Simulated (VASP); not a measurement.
Write the native input for VASP 6.6.1 that does the following.

* Task: single point
* Functional: PBE
* Potentials or basis: VASP PAW PBE potentials, release 64 (Ge_d, Pt)
* Cutoff: 520 eV
* k mesh: 4 × 4 × 4
* Occupations: gaussian, width 0.1 eV
* Spin: no spin polarisation
* Dipole correction: no
* Further INCAR settings: ALGO = Fast; EDIFF = 1e-06; NBANDS = 37

The structure of Ge2Pt3 lies in POSCAR:

```
Ge2Pt3
1.0
    3.7716250500      0.0000000000      0.0000000000
    0.0000000000      3.7716250500      0.0000000000
    0.0000000000      0.0000000000      5.5551467200
Ge Pt
2 3
Direct
    0.0000000000      0.0000000000      0.7211286400
    0.5000000000      0.5000000000      0.2898103300
    0.5000000000      0.0000000000      0.9934612500
    0.0000000000      0.5000000000      0.9934612500
    0.0000000000      0.0000000000      0.2721384500
```

The input as run:

INCAR

```
PREC = Accurate ; ENCUT = 520
EDIFF = 1E-6 ; ISMEAR = 0
SIGMA = 0.1 ; LREAL = False
LASPH = True ; NELM = 60
ALGO = Fast ; ISIF = 2
LWAVE = False ; LCHARG = False
GGA = PE ; NBANDS = 37
```

KPOINTS

```
Automatic mesh
0
Gamma
  4 4 4
```

Potentials or basis: VASP PAW PBE potentials, release 64 (Ge_d, Pt).

Launch:

```bash
$ cat potpaw_PBE.64/Ge_d/POTCAR potpaw_PBE.64/Pt/POTCAR > POTCAR
$ mpirun -np 1 vasp_std > vasp.out
```

Results of the run:

```yaml
Pressure: 52.1 GPa
Largest_force: 10.773 eV/Å
Band_gap_on_the_k_mesh: zero (band 29 reaches 10.75 eV, above the bottom of band 30 at 8.85 eV)
```

Caveat: the k points lie up to 0.42 Å⁻¹ apart; spin-orbit coupling is left out, which moves the levels of the heavy elements; forces of over 1 eV/Å act on the atoms, so gaps and moduli don't describe the material at rest.

Run time: 25 s on 1 thread of Intel(R) Xeon(R) 6975P-C (Granite Rapids) (shared host), peak memory 0.19 GiB.
